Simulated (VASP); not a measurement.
Input of a VASP 6.6.1 run:

File INCAR:

```
ALGO = Normal
EDIFF = 1E-8
ENCUT = 400
GGA = PE
GGA_COMPAT = F
ISIF = 2
ISMEAR = -1
LASPH = T
LCHARG = F
LEFG = T
LREAL = F
LWAVE = F
NBANDS = 16
NELM = 120
PREC = Accurate
SIGMA = 0.03
```

KPOINTS

```
k-points
0
Gamma
  11 11 11
```

Contents of POSCAR:

```
SiW
1.0
    3.0724954836      0.0000000000      0.0000000000
    0.0000000000      3.0724954836      0.0000000000
    0.0000000000      0.0000000000      3.0265234626
W Si
1 1
Direct
    0.0000000000      0.0000000000      0.0000000000
    0.5000000000      0.5000000000      0.5000000000
```

Potentials or basis: VASP PAW PBE potentials, release 64 (W_sv, Si).

Command:

```bash
$ cat potpaw_PBE.64/W_sv/POTCAR potpaw_PBE.64/Si/POTCAR > POTCAR
$ mpirun -np 1 vasp_std > vasp.out
```

Task: Predict the band gap on the k mesh.

Result: Zero (bands 9 and 10 overlap by 2.87 eV).

Task: Estimate the pressure.

Result: 0.2 GPa.

Stress tensor (GPa, compression positive):
```
 0.69  0.00  0.00
 0.00  0.69  0.00
 0.00  0.00 -0.73
```

Caveat: without QUAD_EFG the Cq values of the log hold for a quadrupole moment of 1 mb, not for the nuclei; spin-orbit coupling is left out, which moves the levels of the heavy elements.

Run time: the VASP run behind this (2 atoms in its input) took 30 s (wall time) on one MPI rank of Intel Xeon 8481C. The host was shared with other jobs, which can slow a run.
